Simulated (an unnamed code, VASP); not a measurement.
Nb in VASP and in the unnamed code

```
Nb
1.0
     1.57768    0.91088    2.03731
    -1.57768    0.91088    2.03731
     0.00000   -1.82175    2.03731
Nb
1
Cartesian
  0.0000 0.0000 0.0000
```

Alike in both runs: task relaxation of cell and atoms; functional PBEsol; k mesh 6 × 6 × 6; occupations gaussian, width 0.1 eV; no spin polarisation.

|  | VASP | unnamed code |
| --- | --- | --- |
| version | VASP 6.6.1 | unnamed code |
| potentials or method | VASP PAW PBE potentials, release 64 (Nb_sv), cutoff 500 eV | scalar-relativistic, plane waves, PAW |
| valence electrons in the cell | 13 | 13 |

```csv
,VASP,unnamed code,unnamed code less VASP
"gap on the k mesh at the Fermi level, each at its own relaxed structure (eV)",none,none,-
relaxed volume (Å³/atom),18.03,18.08,+0.043
relaxed cell length with the largest relative difference (Å),2.788,2.790,+0.0022
```

VASP's potentials were made for PBE, not for PBEsol. A gap of «none» marks a metal or a gap that the smearing closes.

The k mesh is coarse, so the values compare programs but aren't converged.
